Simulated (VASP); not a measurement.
# Ta (P6_3/mmc) in VASP: single point with PBE

Aim: the single point of Ta with PBE.

Program: VASP 6.6.1. These are calculated values, not measurements. Logs are shortened: lines on timing, memory, paths and dates and some standing lists are left out, and cuts for length are marked.

## 1. The cell of the first run

It takes space group P6_3/mmc (No. 194, hexagonal). The conventional cell has a = 2.473 Å, b = 2.473 Å, c = 4.245 Å, α = 90.00°, β = 90.00°, γ = 120.00°. Ta (site symmetry -6m2) has 12 Ta at 2.47 to 2.56 Å within 3.3 Å.

This isn't the form of Ta at room conditions, which is bcc.

## 2. Single point, PBE (11.24 Å³/atom)

INCAR reads:

```
SYSTEM = Ta
ALGO = Normal ; EDIFF = 1E-6
ENCUT = 500 ; GGA = PE
GGA_COMPAT = .FALSE. ; ISIF = 2
ISMEAR = -1 ; LASPH = .TRUE.
LCHARG = .TRUE. ; LELF = .TRUE.
LREAL = .FALSE. ; LVHAR = .TRUE.
LWAVE = .FALSE. ; NBANDS = 18
NELM = 120 ; PREC = Accurate
SIGMA = 0.08
```

KPOINTS reads:

```
k-points
0
G
  15 15 8
  0 0 0
```

POSCAR reads:

```
Ta
1.0
    2.4734253834      0.0000000000      0.0000000000
   -1.2367126917      2.1420492164      0.0000000000
    0.0000000000      0.0000000000      4.2446225730
Ta
2
Direct
    0.3333333333      0.6666666667      0.2500000000
    0.6666666667      0.3333333333      0.7500000000
```

Potentials or basis: VASP PAW PBE potentials, release 64 (Ta_pv).

On the command line:

```console
$ cat potpaw_PBE.64/Ta_pv/POTCAR > POTCAR
$ mpirun -np 1 vasp_std > vasp.out
```

OUTCAR:

```text
SYSTEM = Ta
   EDIFF = 1E-6
   ENCUT = 500
   GGA = PE
   ISIF = 2
   ISMEAR = -1
   LASPH = .TRUE.
   LREAL = .FALSE.
   NELM = 120
   PREC = Accurate

 ion  position               nearest neighbor table
   1  0.333  0.667  0.250-   2 2.56   2 2.56   2 2.56   2 2.56   2 2.56   2 2.56   2 3.56   2 3.56
                             2 3.56   2 3.56   2 3.56   2 3.56
   2  0.667  0.333  0.750-   1 2.56   1 2.56   1 2.56   1 2.56   1 2.56   1 2.56   1 3.56   1 3.56
                             1 3.56   1 3.56   1 3.56   1 3.56

  LATTYP: Found a hexagonal cell.
 ALAT       =     2.4734253834
 C/A-ratio  =     1.7160908113

  Lattice vectors:

 A1 = (   2.4734253834,   0.0000000000,   0.0000000000)
 A2 = (  -1.2367126917,   2.1420492164,   0.0000000000)
 A3 = (   0.0000000000,   0.0000000000,   4.2446225730)

Analysis of symmetry for initial positions (statically):
=====================================================================
 Subroutine PRICEL returns:
 Original cell was already a primitive cell.

 Routine SETGRP: Setting up the symmetry group for a
 hexagonal supercell.

 Subroutine GETGRP returns: Found 24 space group operations
 (whereof 12 operations were pure point group operations)
 out of a pool of 24 trial point group operations.

The static configuration has the point symmetry D_3d.
 The point group associated with its full space group is D_6h.

Analysis of symmetry for dynamics (positions and initial velocities):
=====================================================================
 Subroutine PRICEL returns:
 Original cell was already a primitive cell.

 Routine SETGRP: Setting up the symmetry group for a
 hexagonal supercell.

 Subroutine GETGRP returns: Found 24 space group operations
 (whereof 12 operations were pure point group operations)
 out of a pool of 24 trial point group operations.

The dynamic configuration has the point symmetry D_3d.
 The point group associated with its full space group is D_6h.

 Subroutine INISYM returns: Found 24 space group operations
 (whereof 12 operations are pure point group operations),
 and found     1 'primitive' translations

----------------------------------------------------------------------------------------

                                     Primitive cell

  volume of cell :      22.4889

  direct lattice vectors                    reciprocal lattice vectors
     2.473425383  0.000000000  0.000000000     0.404297622  0.233421341  0.000000000
    -1.236712692  2.142049216  0.000000000     0.000000000  0.466842681  0.000000000
     0.000000000  0.000000000  4.244622573     0.000000000  0.000000000  0.235592207

  length of vectors
     2.473425383  2.473425383  4.244622573     0.466842681  0.466842681  0.235592207

  position of ions in fractional coordinates (direct lattice)
     0.333333333  0.666666667  0.250000000
     0.666666667  0.333333333  0.750000000

  ion indices of the primitive-cell ions
   primitive index   ion index
                 1           1
                 2           2

----------------------------------------------------------------------------------------

 KPOINTS: k-points

Automatic generation of k-mesh.
 Grid dimensions read from file:
 generate k-points for:   15   15    8

 Generating k-lattice:

  Cartesian coordinates                     Fractional coordinates (reciprocal lattice)
     0.026953175  0.015561423  0.000000000     0.066666667  0.000000000  0.000000000
     0.000000000  0.031122845  0.000000000     0.000000000  0.066666667  0.000000000
     0.000000000  0.000000000  0.029449026     0.000000000  0.000000000  0.125000000

  Length of vectors
     0.031122845  0.031122845  0.029449026

  Shift w.r.t. Gamma in fractional coordinates (k-lattice)
     0.000000000  0.000000000  0.000000000

 Subroutine IBZKPT returns following result:
 ===========================================

 Found    135 irreducible k-points:

 Following reciprocal coordinates:
            Coordinates               Weight
  0.000000  0.000000  0.000000      1.000000
  0.066667  0.000000  0.000000      6.000000
  0.133333  0.000000  0.000000      6.000000
  0.200000 -0.000000  0.000000      6.000000
  0.266667  0.000000  0.000000      6.000000
  0.333333 -0.000000  0.000000      6.000000
[... 16 lines left out ...]
  0.333333  0.200000  0.000000     12.000000
  0.400000  0.200000  0.000000      6.000000
 [... further k-points ...]
   k-points           NKPTS =    135   k-points in BZ     NKDIM =    135   number of bands    NBANDS=     18
   number of dos      NEDOS =    301   number of ions     NIONS =      2
   total plane-waves  NPLWV =  10368
   dimension x,y,z NGX =    18 NGY =   18 NGZ =   32
   dimension x,y,z NGXF=    36 NGYF=   36 NGZF=   64
   ions per type =               2
   NGX,Y,Z   is equivalent  to a cutoff of  12.10, 12.10, 12.53 a.u.
   NGXF,Y,Z  is equivalent  to a cutoff of  24.20, 24.20, 25.07 a.u.
 SYSTEM =  Ta
   PREC   = accura    normal or accurate (medium, high low for compatibility)
   ISTART =      0    job   : 0-new  1-cont  2-samecut
   ICHARG =      2    charge: 1-file 2-atom 10-const
   ISPIN  =      1    spin polarized calculation?
   LNONCOLLINEAR =      F non collinear calculations
   LSORBIT =      F    spin-orbit coupling
   LASPH  =      T    aspherical Exc in radial PAW
   ENCUT  =  500.0 eV  36.75 Ry    6.06 a.u.   4.51  4.51  7.74*2*pi/ulx,y,z
   NELM   =    120;   NELMIN=  2; NELMDL= -5     # of ELM steps
   EDIFF  = 0.1E-05   stopping-criterion for ELM
   LREAL  =      F    real-space projection
   EDIFFG = 0.1E-04   stopping-criterion for IOM
   NSW    =      0    number of steps for IOM
   IBRION =     -1    ionic relax: 0-MD 1-quasi-New 2-CG
   NFREE  =      0    steps in history (QN), initial steepest desc. (CG)
   ISIF   =      2    stress and relaxation
   ISYM   =      2    0-nonsym 1-usesym 2-fastsym
   POTIM  = 0.5000    time-step for ionic-motion
   TEBEG  =    0.0;   TEEND  =   0.0 temperature during run
   PSTRESS=    0.0 pullay stress
   NELECT =      22.0000    total number of electrons
   NUPDOWN=      -1.0000    fix difference up-down
   EMIN   =  10.00;   EMAX   =-10.00  energy-range for DOS
   EFERMI =   0.00;   METHOD = LEGACY
   ISMEAR =    -1;   SIGMA  =   0.08  broadening in eV -4-tet -1-fermi 0-gaus
   EFERMI_NEDOS =   21; number of points for ismear=-14 and -15
   IALGO  =     38    algorithm
   IMIX   =      4    mixing-type and parameters
     AMIX     =   0.40;   BMIX     =  1.00
     AMIX_MAG =   1.60;   BMIX_MAG =  1.00
  volume/ion in A,a.u.               =      11.24        75.88
  Fermi-wavevector in a.u.,A,eV,Ry     =   1.625149  3.071087 35.934489  2.641110
  Thomas-Fermi vector in A             =   2.718320
   LORBIT       =      0    0 simple, 1 ext, 2 COOP (PROOUT), +10 PAW based schemes
   GGA     = PE    functional components
   LHFCALC =     F    Hartree Fock is set to
   AEXX    =    0.0000 exact exchange contribution
   IVDW    =     0    specifies the selected vdW correction
   LEPSILON=     F    determine dielectric tensor
   LRPA    =     F    only Hartree local field effects (RPA)
 non-spin polarized calculation
  energy-cutoff  :      500.00
  volume of cell :       22.49
 maximum number of plane-waves:       592
 NGX is ok and might be reduce to    18

 number of electron      21.9999992 magnetization

 Free energy of the ion-electron system (eV)
  ---------------------------------------------------
  ext. energy  EPLUGINS =         0.00000000
  ---------------------------------------------------
  free energy    TOTEN  =       -15.33049391 eV

  energy without entropy =      -15.30554675  energy(sigma->0) =      -15.31802033

 E-fermi :  10.7495     XC(G=0): -15.2301

 val. band max:       10.7435210247   @ k =   0.2667   0.2667   0.0000
 cond. band min:      10.7521754005   @ k =   0.4000   0.0000   0.0000
 fundamental gap:      0.0086543758
 Fermi energy:        10.7495239162

 k-point     1 :       0.0000    0.0000    0.0000
  band No.  band energies     occupation
      1     -25.6449      2.00000
      2     -21.3952      2.00000
      3     -21.3952      2.00000
      4     -21.3011      2.00000
      5     -20.9364      2.00000
      6     -20.9364      2.00000
[... 10 lines left out ...]
     17      19.0195      0.00000
     18      19.0195      0.00000

 k-point     2 :       0.0667    0.0000    0.0000
  band No.  band energies     occupation
      1     -25.5831      2.00000
      2     -21.6113      2.00000
      3     -21.4549      2.00000
      4     -21.3152      2.00000
      5     -21.1575      2.00000
      6     -20.9650      2.00000
[... 10 lines left out ...]
     17      19.2698      0.00000
     18      20.1760      0.00000

 k-point     3 :       0.1333    0.0000    0.0000
  band No.  band energies     occupation
      1     -25.4018      2.00000
      2     -22.2020      2.00000
      3     -21.7473      2.00000
      4     -21.6157      2.00000
      5     -21.3605      2.00000
      6     -21.0502      2.00000
[... 10 lines left out ...]
     17      19.7971      0.00000
     18      22.2706      0.00000

 k-point     4 :       0.2000   -0.0000    0.0000
  band No.  band energies     occupation
      1     -25.1142      2.00000
      2     -23.0225      2.00000
      3     -22.5390      2.00000
      4     -21.8372      2.00000
      5     -21.4456      2.00000
      6     -21.1817      2.00000
[... 10 lines left out ...]
     17      20.2899      0.00000
     18      24.3544      0.00000

 k-point     5 :       0.2667    0.0000    0.0000
  band No.  band energies     occupation
      1     -24.7433      2.00000
      2     -23.8999      2.00000
      3     -23.3637      2.00000
      4     -22.0751      2.00000
      5     -21.5805      2.00000
      6     -21.3366      2.00000
[... 10 lines left out ...]
     17      20.6155      0.00000
     18      25.9268      0.00000

 k-point     6 :       0.3333   -0.0000    0.0000
  band No.  band energies     occupation
      1     -24.6825      2.00000
      2     -24.3251      2.00000
      3     -24.0893      2.00000
      4     -22.2901      2.00000
      5     -21.7698      2.00000
      6     -21.4854      2.00000
[... 10 lines left out ...]
     17      20.7773      0.00000
     18      25.6620      0.00000

 k-point     7 :       0.4000    0.0000    0.0000
  band No.  band energies     occupation
      1     -25.2605      2.00000
      2     -24.6225      2.00000
      3     -23.9175      2.00000
      4     -22.4509      2.00000
      5     -21.9962      2.00000
      6     -21.6014      2.00000
[... 10 lines left out ...]
     17      20.8342      0.00000
     18      24.9959      0.00000

 k-point     8 :       0.4667    0.0000    0.0000
  band No.  band energies     occupation
      1     -25.5658      2.00000
      2     -24.9035      2.00000
      3     -23.6294      2.00000
      4     -22.5366      2.00000
      5     -22.1842      2.00000
      6     -21.6645      2.00000
[... 10 lines left out ...]
     17      22.7415      0.00000
     18      24.5764      0.00000
[... 229 lines left out ...]
     17      23.0037      0.00000
     18      26.0363      0.00000

 k-point    20 :       0.4000    0.1333    0.0000
  band No.  band energies     occupation
      1     -25.3782      2.00000
      2     -24.7348      2.00000
      3     -23.4928      2.00000
      4     -23.0095      2.00000
      5     -22.2666      2.00000
      6     -22.1814      2.00000
[... 10 lines left out ...]
     17      24.5631      0.00000
     18      25.9521      0.00000

 k-point    21 :       0.2000    0.2000    0.0000
  band No.  band energies     occupation
      1     -24.3286      2.00000
      2     -24.2216      2.00000
      3     -24.1907      2.00000
      4     -22.6129      2.00000
      5     -22.0916      2.00000
      6     -21.8134      2.00000
[... 10 lines left out ...]
     17      20.6628      0.00000
     18      25.9453      0.00000

 k-point    22 :       0.2667    0.2000    0.0000
  band No.  band energies     occupation
      1     -24.7775      2.00000
      2     -24.4303      2.00000
      3     -23.8247      2.00000
      4     -23.0259      2.00000
      5     -22.4250      2.00000
      6     -22.0355      2.00000
[... 10 lines left out ...]
     17      22.9656      0.00000
     18      26.0089      0.00000

 k-point    23 :       0.3333    0.2000    0.0000
  band No.  band energies     occupation
      1     -25.0803      2.00000
      2     -24.5296      2.00000
      3     -23.4612      2.00000
      4     -23.3650      2.00000
      5     -22.6389      2.00000
      6     -22.2786      2.00000
[... 10 lines left out ...]
     17      24.4586      0.00000
     18      25.6712      0.00000

 k-point    24 :       0.4000    0.2000    0.0000
  band No.  band energies     occupation
      1     -25.1856      2.00000
      2     -24.5500      2.00000
      3     -23.5001      2.00000
      4     -23.2822      2.00000
      5     -22.7123      2.00000
      6     -22.4146      2.00000
[... 10 lines left out ...]
     17      24.3376      0.00000
     18      24.9969      0.00000

 [... further k-points ...]

------------------------ aborting loop because EDIFF is reached ----------------------------------------

  FORCE on cell =-STRESS in cart. coord.  units (eV):
  Direction    XX          YY          ZZ          XY          YZ          ZX
  --------------------------------------------------------------------------------------
  -------------------------------------------------------------------------------------
  Total       34.6917998     34.6917998     34.6555395      0.0000000      0.0000000      0.0000000
  in kB     2471.5538454   2471.5538454   2468.9705467      0.0000000      0.0000000      0.0000000
  external PRESSURE =    2470.6927458 kB  Pullay stress =       0.0000000 kB

 VOLUME and BASIS-vectors are now :
 -----------------------------------------------------------------------------
  energy-cutoff  :      500.00
  volume of cell :       22.49
      direct lattice vectors                 reciprocal lattice vectors
     2.473425383  0.000000000  0.000000000     0.404297622  0.233421341  0.000000000
    -1.236712692  2.142049216  0.000000000     0.000000000  0.466842681  0.000000000
     0.000000000  0.000000000  4.244622573     0.000000000  0.000000000  0.235592207

 POSITION                                       TOTAL-FORCE (eV/Angst)
 -----------------------------------------------------------------------------------
     -0.00000      1.42803      1.06116        -0.000000     -0.000000      0.000000
      1.23671      0.71402      3.18347         0.000000      0.000000      0.000000
 -----------------------------------------------------------------------------------
    total drift:                               -0.000000      0.000000     -0.000000

  FREE ENERGIE OF THE ION-ELECTRON SYSTEM (eV)
  ---------------------------------------------------
  free  energy   TOTEN  =       -15.3304939134 eV

  energy  without entropy=      -15.3055467549  energy(sigma->0) =      -15.31802033
```

It took 48 s on 1 thread of Intel Xeon 8481C, shared host; peak memory 0.16 GiB.

What came out:

```
Free energy            : -15.3305 eV
Pressure               : 247.1 GPa
Band gap on the k mesh : zero (bands 11 and 12 overlap by 4.80 eV)
```

Caveat: the cell stands under pressure; spin-orbit coupling is left out, which moves the levels of the heavy elements.
